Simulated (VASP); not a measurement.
# Sc (Pm-3m) in VASP: further runs, part 2 of 2

VASP 6.6.1. The steps go on from the part before.

## 4. Relaxation of cell and atoms, PBEsol, target pressure 5.9 GPa, at which the enthalpy is minimised

This run uses another cell than the first one, of 22.95 Å³/atom.

The input, INCAR:

```
SYSTEM = Sc
PREC = Accurate
ENCUT = 500
EDIFF = 1E-7
ISMEAR = -1
SIGMA = 0.1
LREAL = .FALSE.
LASPH = .TRUE.
NELM = 120
ALGO = Normal
ISIF = 3
LWAVE = .FALSE.
LCHARG = .FALSE.
GGA = PS
IBRION = 2
NSW = 60
EDIFFG = -0.005
PSTRESS = 59.0
GGA_COMPAT = .FALSE.
NELMIN = 4
```

The input, KPOINTS:

```
regular mesh
0
G
  13 13 13
  0 0 0
```

The input, POSCAR:

```
Sc
1.0
    2.8416078147      0.0000000000      0.0000000000
    0.0000000000      2.8416078147      0.0000000000
    0.0000000000      0.0000000000      2.8416078147
Sc
1
Direct
    0.0000000000      0.0000000000      0.0000000000
```

Potentials or basis: VASP PAW PBE potentials, release 64 (Sc_sv).

The run is started by

```
$ cat potpaw_PBE.64/Sc_sv/POTCAR > POTCAR
$ mpirun -np 1 vasp_std > vasp.out
```

OUTCAR:

```text
SYSTEM = Sc
   PREC = Accurate
   ENCUT = 500
   EDIFF = 1E-7
   ISMEAR = -1
   LREAL = .FALSE.
   LASPH = .TRUE.
   NELM = 120
   ISIF = 3
   GGA = PS
   IBRION = 2
   NSW = 60
   EDIFFG = -0.005
   PSTRESS = 59.0
   NELMIN = 4

 ion  position               nearest neighbor table
   1  0.000  0.000  0.000-

  LATTYP: Found a simple cubic cell.
 ALAT       =     2.8416078147

  Lattice vectors:

 A1 = (   2.8416078147,   0.0000000000,   0.0000000000)
 A2 = (   0.0000000000,   2.8416078147,   0.0000000000)
 A3 = (   0.0000000000,   0.0000000000,   2.8416078147)

Analysis of symmetry for initial positions (statically):
=====================================================================
 Subroutine PRICEL returns:
 Original cell was already a primitive cell.

 Routine SETGRP: Setting up the symmetry group for a
 simple cubic supercell.

 Subroutine GETGRP returns: Found 48 space group operations
 (whereof 48 operations were pure point group operations)
 out of a pool of 48 trial point group operations.

The static configuration has the point symmetry O_h .

Analysis of symmetry for dynamics (positions and initial velocities):
=====================================================================
 Subroutine PRICEL returns:
 Original cell was already a primitive cell.

 Routine SETGRP: Setting up the symmetry group for a
 simple cubic supercell.

 Subroutine GETGRP returns: Found 48 space group operations
 (whereof 48 operations were pure point group operations)
 out of a pool of 48 trial point group operations.

The dynamic configuration has the point symmetry O_h .

 Subroutine INISYM returns: Found 48 space group operations
 (whereof 48 operations are pure point group operations),
 and found     1 'primitive' translations

[... 121 lines left out ...]
   LEPSILON=     F    determine dielectric tensor
   LRPA    =     F    only Hartree local field effects (RPA)
 conjugate gradient relaxation of ions
 non-spin polarized calculation
  energy-cutoff  :      500.00
  volume of cell :       22.95
 maximum number of plane-waves:       595
 NGX is ok and might be reduce to    24

--------------------------------------- Ionic step        1  -------------------------------------------

 number of electron      11.0000002 magnetization

 Free energy of the ion-electron system (eV)
  ---------------------------------------------------
  ext. energy  EPLUGINS =         0.00000000
  ---------------------------------------------------
  free energy    TOTEN  =        -5.86200879 eV

  energy without entropy =       -5.78077153  energy(sigma->0) =       -5.82139016

------------------------ aborting loop because EDIFF is reached ----------------------------------------

  FORCE on cell =-STRESS in cart. coord.  units (eV):
  Direction    XX          YY          ZZ          XY          YZ          ZX
  --------------------------------------------------------------------------------------
  -------------------------------------------------------------------------------------
  Total        0.4750480      0.4750480      0.4750480     -0.0000000     -0.0000000     -0.0000000
  in kB       33.1707797     33.1707797     33.1707797     -0.0000000     -0.0000000     -0.0000000
  external PRESSURE =     -25.8292203 kB  Pullay stress =      59.0000000 kB
[... 61 lines left out ...]
--------------------------------------- Ionic step        3  -------------------------------------------

 number of electron      10.9999998 magnetization

 Free energy of the ion-electron system (eV)
  ---------------------------------------------------
  ext. energy  EPLUGINS =         0.00000000
  ---------------------------------------------------
  free energy    TOTEN  =        -5.82928904 eV

  energy without entropy =       -5.75167566  energy(sigma->0) =       -5.79048235

 E-fermi :   4.4485     XC(G=0): -10.4393

 val. band max:        4.4475903077   @ k =   0.3846   0.0769   0.0000
 cond. band min:       4.4524027410   @ k =   0.4615   0.4615   0.3077
 fundamental gap:      0.0048124333
 Fermi energy:         4.4485222784

 k-point     1 :       0.0000    0.0000    0.0000
  band No.  band energies     occupation
      1     -44.7054      2.00000
      2     -22.9815      2.00000
      3     -22.9815      2.00000
      4     -22.9815      2.00000
      5      -0.8657      2.00000
      6       3.7372      1.99837
      7       3.7372      1.99837
      8       9.0327      0.00000
      9       9.0327      0.00000
[... 265 lines left out ...]
 k-point    24 :       0.3846    0.3077    0.0000
  band No.  band energies     occupation
      1     -44.5122      2.00000
      2     -23.6839      2.00000
      3     -23.4941      2.00000
      4     -22.8585      2.00000
      5       2.5846      2.00000
      6       4.2950      1.64549
      7       6.5390      0.00000
      8       7.5339      0.00000
      9       7.5385      0.00000

 [... further k-points ...]

------------------------ aborting loop because EDIFF is reached ----------------------------------------

  FORCE on cell =-STRESS in cart. coord.  units (eV):
  Direction    XX          YY          ZZ          XY          YZ          ZX
  --------------------------------------------------------------------------------------
  -------------------------------------------------------------------------------------
  Total        0.8024186      0.8024186      0.8024186     -0.0000000      0.0000000      0.0000000
  in kB       58.9832656     58.9832656     58.9832656     -0.0000000      0.0000000      0.0000000
  external PRESSURE =      -0.0167344 kB  Pullay stress =      59.0000000 kB
[... 20 lines left out ...]
  energy  without entropy=       -5.7516756563  energy(sigma->0) =       -5.79048235

  enthalpy is  TOTEN    =        -5.0266428107 eV   P V=        0.8026462258

 reached required accuracy - stopping structural energy minimisation
```

OSZICAR:

```text
N       E                     dE             d eps       ncg     rms          rms(c)
DAV:   1     0.691300461605E+02    0.69130E+02   -0.53447E+03  1520   0.117E+03
DAV:   2    -0.478824792293E+01   -0.73918E+02   -0.73237E+02  1523   0.331E+02
[... 19 lines left out ...]
   2 F= -.50266200E+01 E0= -.49879129E+01  d E =-.956671E-02
       N       E                     dE             d eps       ncg     rms          rms(c)
DAV:   1    -0.583008773143E+01   -0.29453E-02   -0.23255E-02  1655   0.272E+00    0.207E-01
DAV:   2    -0.582933275121E+01    0.75498E-03   -0.24049E-03  2199   0.782E-01    0.504E-02
DAV:   3    -0.582929135035E+01    0.41401E-04   -0.17216E-04  2350   0.208E-01    0.242E-02
DAV:   4    -0.582928897280E+01    0.23776E-05   -0.90253E-06  1615   0.305E-02    0.115E-03
DAV:   5    -0.582928903647E+01   -0.63668E-07   -0.17523E-07  1735   0.670E-03
   3 F= -.50266428E+01 E0= -.49878361E+01  d E =-.958953E-02
```

It used 29 s of CPU time on 1 thread of Intel Xeon 8481C, with other jobs on the host.

What came out:

- Free energy: -5.8293 eV
- Relaxed volume: 21.80 Å³/atom
- Relaxed cell: a = 2.793 Å, b = 2.793 Å, c = 2.793 Å, α = 90.00°, β = 90.00°, γ = 90.00°
- Space group after relaxing (to 0.1 Å): Pm-3m (No. 221)
- Energy change on relaxing (the run minimises the enthalpy): +32.7 meV/atom
- Ionic steps: 3
- Pressure after relaxing: 5.9 GPa
- Band gap on the k mesh: zero (an odd number of electrons rules out a gap without spin polarisation)

Step by step:
```csv
step,energy change (eV),largest force (eV/Å),pressure (GPa),volume (Å³)
1,0.0000,0.0000,3.32,22.95
2,0.0349,0.0000,6.05,21.74
3,0.0327,0.0000,5.90,21.80
```

Final structure:
```cif
data_structure
_symmetry_space_group_name_H-M 'P 1'
_symmetry_Int_Tables_number 1
_cell_length_a 2.7934
_cell_length_b 2.7934
_cell_length_c 2.7934
_cell_angle_alpha 90.000
_cell_angle_beta 90.000
_cell_angle_gamma 90.000
_cell_volume 21.80
loop_
_atom_site_label
_atom_site_type_symbol
_atom_site_fract_x
_atom_site_fract_y
_atom_site_fract_z
_atom_site_occupancy
Sc1 Sc 0.00000 0.00000 0.00000 1
```

Caveat: the cell is relaxed towards a set pressure, so the run minimises the enthalpy, not the energy; the PAW data sets were made with another functional, which shifts forces and pressure a little.

## 5. Overview

| task | cell | gap on the mesh (eV) | pressure (GPa) |
| --- | --- | --- | --- |
| single point | a = 2.792 Å, 1 atom | none | 6.0 |
| relaxation of cell and atoms | relaxed to 5.9 GPa from a = 2.792 Å, 1 atom | none | 5.9 |
| relaxation of cell and atoms | relaxed to 5.9 GPa from a = 2.842 Å, 1 atom | none | 5.9 |

Alike in all rows: level PBEsol; potentials or basis VASP PAW PBE potentials, release 64 (Sc_sv); no spin polarisation; k mesh 13 × 13 × 13; cutoff (eV) 500; smearing fermi-dirac 0.1 eV.

Caveats: the PAW data sets were made with another functional, which shifts forces and pressure a little; the cell is relaxed towards a set pressure, so the run minimises the enthalpy, not the energy (at least some runs); the cell stands under pressure (at least some runs).

Absolute energies hang on the potentials; compare differences alone.
